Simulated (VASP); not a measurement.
Set up this calculation in VASP 6.6.1, as the native input.

* Task: single point
* Functional: PBE
* Dispersion: D3(BJ)
* Potentials or basis: VASP PAW PBE potentials, release 64 (Ru_pv, Pt)
* Cutoff: 500 eV
* k mesh: 18 × 18 × 4
* Occupations: gaussian, width 0.1 eV
* Spin: no spin polarisation
* Hubbard terms: Ru d U = 4.0 eV
* Dipole correction: no
* Further INCAR settings: ALGO = Normal; EDIFF = 1e-06; NBANDS = 43

The structure of RuPt2 lies in POSCAR:

```
RuPt2
1.0
    2.6892365397      0.0000000000      0.0000000000
   -1.3446182698      2.3289471602      0.0000000000
    0.0000000000      0.0000000000     13.1094057547
Ru Pt
2 4
Direct
    0.0000000000      0.0000000000      0.2500000000
    0.0000000000      0.0000000000      0.7500000000
    0.3333333333      0.6666666667      0.0869428649
    0.6666666667      0.3333333333      0.5869428649
    0.3333333333      0.6666666667      0.4130571351
    0.6666666667      0.3333333333      0.9130571351
```

These files were run (other wordings do the same):

INCAR

```
ALGO     = Normal         # electronic algorithm
EDIFF    = 1E-6           # SCF threshold, eV
ENCUT    = 500            # plane-wave cutoff, eV
GGA      = PE             # functional
GGA_COMPAT= F            
ISIF     = 2              # what is computed and relaxed
ISMEAR   = 0              # smearing method
IVDW     = 12             # dispersion correction
LASPH    = T              # aspherical terms in the spheres
LCHARG   = F              # write CHGCAR
LDAU     = T              # DFT+U
LDAUJ    = 0 0          
LDAUL    = 2 -1           # shell
LDAUPRINT= 1            
LDAUTYPE = 2            
LDAUU    = 4 0            # U, eV
LMAXMIX  = 4              # l up to which the mixer works
LREAL    = F              # projectors in reciprocal space
LWAVE    = F              # write WAVECAR
NBANDS   = 43             # bands
NELM     = 200            # most SCF steps
PREC     = Accurate       # precision mode
SIGMA    = 0.1            # smearing width, eV
```

KPOINTS

```
k-points
0
Gamma
  18 18 4
```

Potentials or basis: VASP PAW PBE potentials, release 64 (Ru_pv, Pt).

Run with:

```sh
$ cat potpaw_PBE.64/Ru_pv/POTCAR potpaw_PBE.64/Pt/POTCAR > POTCAR
$ mpirun -np 1 vasp_std > vasp.out
```

Results of the run:

```json
{
 "Pressure": "19.9 GPa",
 "Largest force": "0.120 eV/Å",
 "Band gap on the k mesh": "zero (bands 34 and 35 overlap by 2.19 eV)",
 "Dispersion energy per atom": "-0.776 eV"
}
```

Caveat: the cell stands under pressure; spin-orbit coupling is left out, which moves the levels of the heavy elements; U without spin polarisation on a metal has little footing; the U is typed as a test and isn't derived for this compound.

Run time: 9.6 min on 1 thread of Intel Xeon 8259CL, on a shared host, peak memory 0.41 GiB.
